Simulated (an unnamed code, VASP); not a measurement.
# One calculation of ZrS, two programs

```
Zr S
1.0
     0.00000    2.61774    2.58338
     2.54902    0.00000    2.58338
     2.54902    2.61774    0.00000
Zr S
1 1
Direct
  0.00000 0.00000 0.00000
  0.50000 0.50000 0.50000
```

Change from the starting cell: strain +e along x and -e along y -0.0133, strain +e along z and -e/2 along x and y +0.0000.

Alike in both runs: task single point; functional PBEsol; k mesh 16 × 16 × 16; occupations gaussian, width 0.15 eV; no spin polarisation.

|  | VASP | unnamed code |
| --- | --- | --- |
| version | VASP 6.6.1 | unnamed code |
| potentials or method | VASP PAW PBE potentials, release 64 (Zr_sv, S) | scalar-relativistic, plane waves, PAW |
| plane-wave cutoff (eV) | 520 | 420 |
| valence electrons in the cell | 18 | 18 |

The unnamed code gave:

- gap on the k mesh at the Fermi level (eV): none
- pressure (GPa): 0.2
- traceless stress, the component that is largest in VASP (GPa): 4.25

What did VASP give for the same quantities?

gap on the k mesh at the Fermi level (eV): none; pressure (GPa): 0.4; traceless stress, the component that is largest in VASP (GPa): 4.27.

VASP's potentials were made for PBE, not for PBEsol, and the unnamed code warns of the same on its side. A gap of «none» marks a metal or a gap that the smearing closes. With one functional, cell and mesh, what is left measures potentials, basis and numerics.

How long it took:

|  | VASP | unnamed code |
| --- | --- | --- |
| wall time | not given | 37 s |
| run on | 1 core | 1 thread |
| processor | Intel Xeon 6975P-C (Granite Rapids) | Arm Neoverse N1 |
| launch command | `mpirun -np 1 vasp_std > vasp.out` | `dft run input.yaml --threads 1 --pin off --max-ram 2048MiB --backend cpu --events-out ev --progress --plain --runs-dir out` |

Each time is that of a single run on a host shared with other jobs, which can slow it. A run may also have computed things that aren't shown. The unnamed code was a development build.
